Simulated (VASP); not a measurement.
Write the native input for VASP 6.6.1 that does the following.

* Task: single point
* Functional: LDA
* Potentials or basis: VASP PAW LDA potentials, release 64 (Ni)
* Cutoff: 600 eV
* k mesh: 16 × 16 × 16
* Occupations: methfessel-paxton, width 0.3 eV
* Spin: no spin polarisation
* Dipole correction: no
* Further INCAR settings: ALGO = Normal; EDIFF = 1e-06; NBANDS = 11

The structure of Ni lies in POSCAR:

```
Ni
1.0
    0.0000000000      1.7104399105      1.7104399105
    1.7104399105      0.0000000000      1.7104399105
    1.7104399105      1.7104399105      0.0000000000
Ni
1
Direct
    0.0000000000      0.0000000000      0.0000000000
```

The input as run:

INCAR

```
ALGO = Normal
EDIFF = 1E-6
ENCUT = 600
GGA_COMPAT = F
ISIF = 2
ISMEAR = 1
LASPH = T
LCHARG = T
LELF = T
LREAL = F
LVHAR = T
LWAVE = F
NBANDS = 11
NELM = 120
PREC = Accurate
SIGMA = 0.3
```

KPOINTS

```
k-points
0
Gamma
  16 16 16
```

Potentials or basis: VASP PAW LDA potentials, release 64 (Ni).

Command:

```bash
$ cat potpaw_LDA.64/Ni/POTCAR > POTCAR
$ mpirun -np 1 vasp_std > vasp.out
```

Results of the run:

| Quantity | Value |
| --- | --- |
| Pressure | -0.5 GPa |
| Band gap on the k mesh | zero (band 5 reaches 10.32 eV, above the bottom of band 6 at 9.24 eV) |

Caveat: the run has no spin polarisation.

Run time: 18 s on 1 thread of Intel Xeon 6975P-C, on a shared host, peak memory 0.13 GiB.
